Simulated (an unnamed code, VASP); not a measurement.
**AsH3: VASP beside the unnamed code**

INCAR

```
SYSTEM = AsH3
  ALGO = Normal
  EDIFF = 1E-6
  ENCUT = 400
  GGA = PE
  GGA_COMPAT = .False.
  ISIF = 2
  ISMEAR = 0
  LASPH = .True.
  LCHARG = .True.
  LELF = .True.
  LREAL = .False.
  LVHAR = .True.
  LWAVE = .False.
  NBANDS = 17
  NELM = 120
  NELMDL = -8
  PREC = Accurate
  SIGMA = 0.005
```

KPOINTS

```
k-points
0
Gamma
  1 1 1
  0 0 0
```

The input POSCAR:

```
AsH3
1.0
   12.5572003111      0.0000000000      0.0000000000
    0.0000000000     13.0572003111      0.0000000000
    0.0000000000      0.0000000000     13.5572003111
As H
1 3
Direct
    0.5262628400      0.5096004700      0.4578352900
    0.5290580700      0.4128441100      0.5217632200
    0.5511202500      0.5766399000      0.5477206000
    0.4063777000      0.5214262000      0.4756737900
```

Input for the unnamed code:

```yaml
crystal:
  lattice:
    - [12.5572003111, 0.0, 0.0]
    - [0.0, 13.0572003111, 0.0]
    - [0.0, 0.0, 13.5572003111]
  atoms:
    - { symbol: As, position: [0.52626284, 0.50960047, 0.45783529] }
    - { symbol: H, position: [0.52905807, 0.41284411, 0.52176322] }
    - { symbol: H, position: [0.55112025, 0.5766399, 0.5477206] }
    - { symbol: H, position: [0.4063777, 0.5214262, 0.47567379] }
hamiltonian:
  xc: pbe
kpoints:
  mp_grid: { grid: [1, 1, 1] }
scf:
  occupations: { method: gaussian, width: 0.005 }
  max_iter: 140
  lower_state_search: "off"
output:
  forces: true
```

Alike in both runs: task single point; functional PBE; k mesh 1 × 1 × 1; occupations gaussian, width 0.005 eV; no spin polarisation.

|  | VASP | unnamed code |
| --- | --- | --- |
| version | VASP 6.6.1 | unnamed code |
| potentials or method | VASP PAW PBE potentials, release 64 (As_d, H) | scalar-relativistic, plane waves, PAW |
| plane-wave cutoff (eV) | 400 | 420 |
| valence electrons in the cell | 18 | 18 |

The unnamed code gave:

- rms of the force components (eV/Å): 0.003

Estimate VASP's values.

rms of the force components (eV/Å): 0.012.

Atom by atom the forces differ by 0.014 eV/Å (rms over components). The functional is the same, so the differences come from potentials, cutoffs and numerics.

Time and hardware:

|  | VASP | unnamed code |
| --- | --- | --- |
| wall time | not given | 13 s |
| run on | 1 core | 2 threads |
| processor | AMD EPYC 7R43 (Zen 3) | AMD EPYC 7R13 (Zen 3) |
| GPUs | none | 1 NVIDIA H100 GPU |
| launch command | `mpirun -np 1 vasp_gam > vasp.out` | not recorded |

Each run was timed once on a shared host, so it is rough. A run may also have computed things that aren't shown. The unnamed code was a development build.
